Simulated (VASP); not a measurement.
Here is a VASP 6.6.1 calculation.

The input INCAR:

```
ALGO = Normal ; EDIFF = 1E-6
ENCUT = 520 ; GGA = PE
ISIF = 2 ; ISMEAR = 0
LASPH = True ; LCHARG = False
LREAL = False ; LWAVE = False
NBANDS = 31 ; NELM = 80
PREC = Accurate ; SIGMA = 0.1
```

KPOINTS

```
k-points
0
Gamma
  6 6 6
```

File POSCAR:

```
Al3GaN4
1.0
   -2.0612415629      2.0612415629      4.1276639864
    2.0612415629     -2.0612415629      4.1276639864
    2.0612415629      2.0612415629     -4.1276639864
Al Ga N
3 1 4
Direct
    0.0000000000      0.0000000000      0.0000000000
    0.2500000000      0.7500000000      0.5000000000
    0.7500000000      0.2500000000      0.5000000000
    0.5000000000      0.5000000000      0.0000000000
    0.7561824876      0.7561824876      0.0000000000
    0.2438175124      0.2438175124      0.0000000000
    0.5000000000      0.0000000000      0.5000000000
    0.0000000000      0.5000000000      0.5000000000
```

Potentials or basis: VASP PAW PBE potentials, release 64 (Al, Ga_d, N).

Launch:

```bash
$ cat potpaw_PBE.64/Al/POTCAR potpaw_PBE.64/Ga_d/POTCAR potpaw_PBE.64/N/POTCAR > POTCAR
$ mpirun -np 1 vasp_std > vasp.out
```

(1) What does it give for the pressure?

(2) Predict the band gap on the k mesh.

(3) What does it give for the largest force?

## Answers

(1) 0.0 GPa.

(2) 2.27 eV, indirect (least direct gap 2.88 eV).

(3) 0.033 eV/Å.

The PBE single point behind this (8 atoms in its input) took 95 s of wall time on one MPI rank of AMD EPYC 7R43 (Zen 3). The host was shared with other jobs.
